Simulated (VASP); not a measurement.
# CoSi2 (m.br) in VASP: single point with PBE

Aim: the single point of CoSi2 (m.br) with PBE.

Everything below comes from runs of VASP 6.6.1. Logs are shortened: lines on timing, memory, paths and dates and some standing lists are left out, and cuts for length are marked.

### 1 The cell of the first run

The cell holds a slab with vacuum, 6 atoms: a = 3.617 Å, b = 3.617 Å, c = 25.764 Å, α = 90.00°, β = 90.00°, γ = 120.00°.

### 2 Single point, PBE

INCAR reads:

```
SYSTEM = CoSi2
PREC     = Accurate       ! precision mode
ENCUT    = 520            ! plane-wave cutoff, eV
EDIFF    = 1E-6           ! SCF threshold, eV
ISMEAR   = 1              ! smearing method
SIGMA    = 0.1            ! smearing width, eV
LREAL    = .FALSE.        ! projectors in reciprocal space
LASPH    = .TRUE.         ! aspherical terms in the spheres
NELM     = 120            ! most SCF steps
ALGO     = Normal         ! electronic algorithm
ISIF     = 2              ! what is computed and relaxed
LWAVE    = .FALSE.        ! write WAVECAR
LCHARG   = .FALSE.        ! write CHGCAR
LDIPOL   = .TRUE.       
IDIPOL   = 3            
DIPOL    = 0.5 0.5 0.671
GGA      = PE             ! functional
NBANDS   = 26             ! bands
GGA_COMPAT= .FALSE.      
NELMDL   = -8
```

KPOINTS reads:

```
Automatic mesh
0
G
  12 12 1
  0 0 0
```

POSCAR reads:

```
CoSi2
1.0
    3.6174699773      0.0000000000      0.0000000000
   -1.8087349886      3.1328208978      0.0000000000
    0.0000000000      0.0000000000     25.7640115577
Si Co
4 2
Direct
    0.3333333333      0.6666666667      0.5777710826
    0.6666666667      0.3333333333      0.6423847498
    1.0000000000      0.0000000000      0.6992363910
    0.3333333333      0.6666666667      0.7638258546
    1.0000000000      0.0000000000      0.6077593322
    0.6666666667      0.3333333333      0.7338587614
```

Potentials or basis: VASP PAW PBE potentials, release 64 (Si, Co).

Started as:

```console
cat potpaw_PBE.64/Si/POTCAR potpaw_PBE.64/Co/POTCAR > POTCAR
mpirun -np 1 vasp_std > vasp.out
```

OUTCAR:

```text
SYSTEM = CoSi2
   PREC = Accurate
   ENCUT = 520
   EDIFF = 1E-6
   ISMEAR = 1
   LREAL = .FALSE.
   LASPH = .TRUE.
   NELM = 120
   ISIF = 2
   GGA = PE
   NELMDL = -8

 ion  position               nearest neighbor table
   1  0.333  0.667  0.578-   5 2.23   5 2.23   5 2.23   2 2.67   2 2.67   2 2.67
   2  0.667  0.333  0.642-   5 2.27   5 2.27   5 2.27   6 2.36   3 2.55   3 2.55   3 2.55   1 2.67
                             1 2.67   1 2.67
   3  0.000  0.000  0.699-   6 2.27   6 2.27   6 2.27   5 2.36   2 2.55   2 2.55   2 2.55   4 2.67
                             4 2.67   4 2.67
   4  0.333  0.667  0.764-   6 2.23   6 2.23   6 2.23   3 2.67   3 2.67   3 2.67
   5  0.000  0.000  0.608-   1 2.23   1 2.23   1 2.23   2 2.27   2 2.27   2 2.27   3 2.36
   6  0.667  0.333  0.734-   4 2.23   4 2.23   4 2.23   3 2.27   3 2.27   3 2.27   2 2.36

  LATTYP: Found a hexagonal cell.
 ALAT       =     3.6174699773
 C/A-ratio  =     7.1221079150

  Lattice vectors:

 A1 = (   3.6174699773,   0.0000000000,   0.0000000000)
 A2 = (  -1.8087349886,   3.1328208978,   0.0000000000)
 A3 = (   0.0000000000,   0.0000000000,  25.7640115577)

Analysis of symmetry for initial positions (statically):
=====================================================================
 Subroutine PRICEL returns:
 Original cell was already a primitive cell.

 Routine SETGRP: Setting up the symmetry group for a
 hexagonal supercell.

 Subroutine GETGRP returns: Found  6 space group operations
 (whereof  6 operations were pure point group operations)
 out of a pool of 24 trial point group operations.

The static configuration has the point symmetry C_3v.

Analysis of symmetry for dynamics (positions and initial velocities):
=====================================================================
 Subroutine PRICEL returns:
 Original cell was already a primitive cell.

 Routine SETGRP: Setting up the symmetry group for a
 hexagonal supercell.

 Subroutine GETGRP returns: Found  6 space group operations
 (whereof  6 operations were pure point group operations)
 out of a pool of 24 trial point group operations.

The dynamic configuration has the point symmetry C_3v.

 Subroutine INISYM returns: Found  6 space group operations
 (whereof  6 operations are pure point group operations),
 and found     1 'primitive' translations

----------------------------------------------------------------------------------------

                                     Primitive cell

  volume of cell :     291.9806

  direct lattice vectors                    reciprocal lattice vectors
     3.617469977  0.000000000  0.000000000     0.276436296  0.159600570  0.000000000
    -1.808734989  3.132820898  0.000000000     0.000000000  0.319201139  0.000000000
     0.000000000  0.000000000 25.764011558     0.000000000  0.000000000  0.038813831

  length of vectors
     3.617469977  3.617469977 25.764011558     0.319201139  0.319201139  0.038813831

  position of ions in fractional coordinates (direct lattice)
     0.333333333  0.666666667  0.577771083
     0.666666667  0.333333333  0.642384750
     0.000000000  0.000000000  0.699236391
     0.333333333  0.666666667  0.763825855
     0.000000000  0.000000000  0.607759332
     0.666666667  0.333333333  0.733858761

  ion indices of the primitive-cell ions
   primitive index   ion index
                 1           1
                 2           2
                 3           3
                 4           4
                 5           5
                 6           6

----------------------------------------------------------------------------------------

 KPOINTS: Automatic mesh

Automatic generation of k-mesh.
 Grid dimensions read from file:
 generate k-points for:   12   12    1

 Generating k-lattice:

  Cartesian coordinates                     Fractional coordinates (reciprocal lattice)
     0.023036358  0.013300047  0.000000000     0.083333333  0.000000000  0.000000000
     0.000000000  0.026600095  0.000000000     0.000000000  0.083333333  0.000000000
     0.000000000  0.000000000  0.038813831     0.000000000  0.000000000  1.000000000

  Length of vectors
     0.026600095  0.026600095  0.038813831

  Shift w.r.t. Gamma in fractional coordinates (k-lattice)
     0.000000000  0.000000000  0.000000000

 Subroutine IBZKPT returns following result:
 ===========================================

 Found     19 irreducible k-points:

 Following reciprocal coordinates:
            Coordinates               Weight
  0.000000  0.000000  0.000000      1.000000
  0.083333  0.000000  0.000000      6.000000
  0.166667  0.000000  0.000000      6.000000
  0.250000  0.000000  0.000000      6.000000
  0.333333 -0.000000  0.000000      6.000000
  0.416667  0.000000  0.000000      6.000000
[... 11 lines left out ...]
  0.333333  0.250000  0.000000     12.000000
  0.333333  0.333333  0.000000      2.000000
   k-points           NKPTS =     19   k-points in BZ     NKDIM =     19   number of bands    NBANDS=     26
   number of dos      NEDOS =    301   number of ions     NIONS =      6
   total plane-waves  NPLWV = 150528
   dimension x,y,z NGX =    28 NGY =   28 NGZ =  192
   dimension x,y,z NGXF=    56 NGYF=   56 NGZF=  384
   ions per type =               4   2
   NGX,Y,Z   is equivalent  to a cutoff of  12.87, 12.87, 12.39 a.u.
   NGXF,Y,Z  is equivalent  to a cutoff of  25.74, 25.74, 24.78 a.u.
 SYSTEM =  CoSi2
   PREC   = accura    normal or accurate (medium, high low for compatibility)
   ISTART =      0    job   : 0-new  1-cont  2-samecut
   ICHARG =      2    charge: 1-file 2-atom 10-const
   ISPIN  =      1    spin polarized calculation?
   LNONCOLLINEAR =      F non collinear calculations
   LSORBIT =      F    spin-orbit coupling
   LASPH  =      T    aspherical Exc in radial PAW
   ENCUT  =  520.0 eV  38.22 Ry    6.18 a.u.   6.73  6.73 47.90*2*pi/ulx,y,z
   NELM   =    120;   NELMIN=  2; NELMDL= -8     # of ELM steps
   EDIFF  = 0.1E-05   stopping-criterion for ELM
   LREAL  =      F    real-space projection
   EDIFFG = 0.1E-04   stopping-criterion for IOM
   NSW    =      0    number of steps for IOM
   IBRION =     -1    ionic relax: 0-MD 1-quasi-New 2-CG
   NFREE  =      0    steps in history (QN), initial steepest desc. (CG)
   ISIF   =      2    stress and relaxation
   ISYM   =      2    0-nonsym 1-usesym 2-fastsym
   POTIM  = 0.5000    time-step for ionic-motion
   TEBEG  =    0.0;   TEEND  =   0.0 temperature during run
   PSTRESS=    0.0 pullay stress
   NELECT =      34.0000    total number of electrons
   NUPDOWN=      -1.0000    fix difference up-down
   EMIN   =  10.00;   EMAX   =-10.00  energy-range for DOS
   EFERMI =   0.00;   METHOD = LEGACY
   ISMEAR =     1;   SIGMA  =   0.10  broadening in eV -4-tet -1-fermi 0-gaus
   EFERMI_NEDOS =   21; number of points for ismear=-14 and -15
   IALGO  =     38    algorithm
   IMIX   =      4    mixing-type and parameters
     AMIX     =   0.40;   BMIX     =  1.00
     AMIX_MAG =   1.60;   BMIX_MAG =  1.00
  volume/ion in A,a.u.               =      48.66       328.40
  Fermi-wavevector in a.u.,A,eV,Ry     =   0.799435  1.510713  8.695433  0.639096
  Thomas-Fermi vector in A             =   1.906538
   LORBIT       =      0    0 simple, 1 ext, 2 COOP (PROOUT), +10 PAW based schemes
   GGA     = PE    functional components
   LHFCALC =     F    Hartree Fock is set to
   AEXX    =    0.0000 exact exchange contribution
   IVDW    =     0    specifies the selected vdW correction
   LEPSILON=     F    determine dielectric tensor
   LRPA    =     F    only Hartree local field effects (RPA)
 non-spin polarized calculation
 Methfessel and Paxton  Order N= 1 SIGMA  =   0.10
  energy-cutoff  :      520.00
  volume of cell :      291.98
 maximum number of plane-waves:      7895
 NGX is ok and might be reduce to    28
   NGX = 13   NGY = 13   NGZ = 95

 dipolmoment           0.000000      0.000000     -0.001358 electrons x Angstroem

 number of electron      33.9999997 magnetization

 dipolmoment           0.000000      0.000000      0.000096 electrons x Angstroem

 Free energy of the ion-electron system (eV)
  ---------------------------------------------------
  ext. energy  EPLUGINS =         0.00000000
  ---------------------------------------------------
  free energy    TOTEN  =       -36.25094288 eV

  energy without entropy =      -36.24701470  energy(sigma->0) =      -36.24963349

 E-fermi :  -0.9475     XC(G=0):  -3.7574

 val. band max:       -0.9939522831   @ k =   0.3333   0.0833   0.0000
 cond. band min:      -0.9424961506   @ k =   0.1667   0.0000   0.0000
 fundamental gap:      0.0514561325
 Fermi energy:        -0.9474598040

 k-point     1 :       0.0000    0.0000    0.0000
  band No.  band energies     occupation
      1     -13.7645      2.00000
      2     -11.6436      2.00000
      3      -8.6492      2.00000
      4      -4.9224      2.00000
      5      -4.7150      2.00000
      6      -4.7150      2.00000
[... 18 lines left out ...]
     25       3.8061      0.00000
     26       3.8201      0.00000

 k-point     2 :       0.0833    0.0000    0.0000
  band No.  band energies     occupation
      1     -13.6629      2.00000
      2     -11.5405      2.00000
      3      -8.5817      2.00000
      4      -5.2332      2.00000
      5      -4.7003      2.00000
      6      -4.6125      2.00000
[... 18 lines left out ...]
     25       4.1468      0.00000
     26       4.1818      0.00000

 k-point     3 :       0.1667    0.0000    0.0000
  band No.  band energies     occupation
      1     -13.3600      2.00000
      2     -11.2348      2.00000
      3      -8.3915      2.00000
      4      -5.8062      2.00000
      5      -4.9530      2.00000
      6      -4.6538      2.00000
[... 18 lines left out ...]
     25       4.2068      0.00000
     26       4.5173      0.00000

 k-point     4 :       0.2500    0.0000    0.0000
  band No.  band energies     occupation
      1     -12.8621      2.00000
      2     -10.7381      2.00000
      3      -8.1422      2.00000
      4      -6.6007      2.00000
      5      -5.4621      2.00000
      6      -4.5900      2.00000
[... 18 lines left out ...]
     25       4.5324      0.00000
     26       4.6058      0.00000

 k-point     5 :       0.3333   -0.0000    0.0000
  band No.  band energies     occupation
      1     -12.1821      2.00000
      2     -10.0790      2.00000
      3      -8.2111      2.00000
      4      -7.2697      2.00000
      5      -6.0543      2.00000
      6      -4.6839      2.00000
[... 18 lines left out ...]
     25       4.7444      0.00000
     26       4.9078      0.00000

 k-point     6 :       0.4167    0.0000    0.0000
  band No.  band energies     occupation
      1     -11.3500      2.00000
      2      -9.4376      2.00000
      3      -8.9695      2.00000
      4      -7.4891      2.00000
      5      -6.4675      2.00000
      6      -5.0569      2.00000
[... 282 lines left out ...]
 k-point    16 :       0.4167    0.1667    0.0000
  band No.  band energies     occupation
      1     -10.3607      2.00000
      2      -9.7661      2.00000
      3      -8.4454      2.00000
      4      -7.9763      2.00000
      5      -6.5082      2.00000
      6      -5.3972      2.00000
[... 18 lines left out ...]
     25       4.6909      0.00000
     26       6.0292      0.00000

 k-point    17 :       0.2500    0.2500    0.0000
  band No.  band energies     occupation
      1     -11.1560      2.00000
      2      -9.2045      2.00000
      3      -8.1634      2.00000
      4      -8.1629      2.00000
      5      -5.9594      2.00000
      6      -5.8767      2.00000
[... 18 lines left out ...]
     25       5.4054      0.00000
     26       5.4243      0.00000

 k-point    18 :       0.3333    0.2500    0.0000
  band No.  band energies     occupation
      1     -10.3109      2.00000
      2      -9.2728      2.00000
      3      -8.4498      2.00000
      4      -8.2494      2.00000
      5      -6.3225      2.00000
      6      -5.6807      2.00000
[... 18 lines left out ...]
     25       5.2248      0.00000
     26       6.0369      0.00000

 k-point    19 :       0.3333    0.3333    0.0000
  band No.  band energies     occupation
      1      -9.5771      2.00000
      2      -9.5766      2.00000
      3      -8.8047      2.00000
      4      -8.1326      2.00000
      5      -6.0295      2.00000
      6      -6.0294      2.00000
[... 18 lines left out ...]
     25       5.2861      0.00000
     26       6.7708      0.00000

------------------------ aborting loop because EDIFF is reached ----------------------------------------

 vacuum level on the upper side and lower side of the slab       (xc-potential included)        -0.131        -0.130

  FORCE on cell =-STRESS in cart. coord.  units (eV):
  Direction    XX          YY          ZZ          XY          YZ          ZX
  --------------------------------------------------------------------------------------
  -------------------------------------------------------------------------------------
  Total        5.2387387      5.2387387     -0.0130304      0.0000000     -0.0000000      0.0000000
  in kB       28.7463914     28.7463914     -0.0715012      0.0000000     -0.0000000      0.0000000
  external PRESSURE =      19.1404272 kB  Pullay stress =       0.0000000 kB

 VOLUME and BASIS-vectors are now :
 -----------------------------------------------------------------------------
  energy-cutoff  :      520.00
  volume of cell :      291.98
      direct lattice vectors                 reciprocal lattice vectors
     3.617469977  0.000000000  0.000000000     0.276436296  0.159600570  0.000000000
    -1.808734989  3.132820898  0.000000000     0.000000000  0.319201139  0.000000000
     0.000000000  0.000000000 25.764011558     0.000000000  0.000000000  0.038813831

 POSITION                                       TOTAL-FORCE (eV/Angst)
 -----------------------------------------------------------------------------------
     -0.00000      2.08855     14.88570         0.000000      0.000000      0.009262
      1.80873      1.04427     16.55041         0.000000     -0.000000     -0.009544
      0.00000      0.00000     18.01513        -0.000000     -0.000000      0.008188
     -0.00000      2.08855     19.67922        -0.000000      0.000000     -0.004091
      0.00000      0.00000     15.65832         0.000000     -0.000000     -0.006698
      1.80873      1.04427     18.90715        -0.000000     -0.000000      0.002883
 -----------------------------------------------------------------------------------
    total drift:                               -0.000000      0.000001     -0.000308

  FREE ENERGIE OF THE ION-ELECTRON SYSTEM (eV)
  ---------------------------------------------------
  free  energy   TOTEN  =       -36.2509428794 eV

  energy  without entropy=      -36.2470147039  energy(sigma->0) =      -36.24963349

 vacuum level on the upper side and lower side of the slab         3.725         3.724
```

Wall time 4.7 min (1 thread of Intel Xeon Platinum 8488C (Sapphire Rapids), shared host); peak memory 0.42 GiB.

What came out:

- Free energy: -36.2509 eV
- Largest force: 0.010 eV/Å
- Band gap on the k mesh: zero (band 17 reaches 0.93 eV, above the bottom of band 18 at -1.45 eV)

Forces in eV/Å, atoms in the order of the input:
```
Si   0.000  0.000  0.009
Si   0.000  0.000 -0.010
Si   0.000  0.000  0.008
Si   0.000  0.000 -0.004
Co   0.000  0.000 -0.007
Co   0.000  0.000  0.003
```
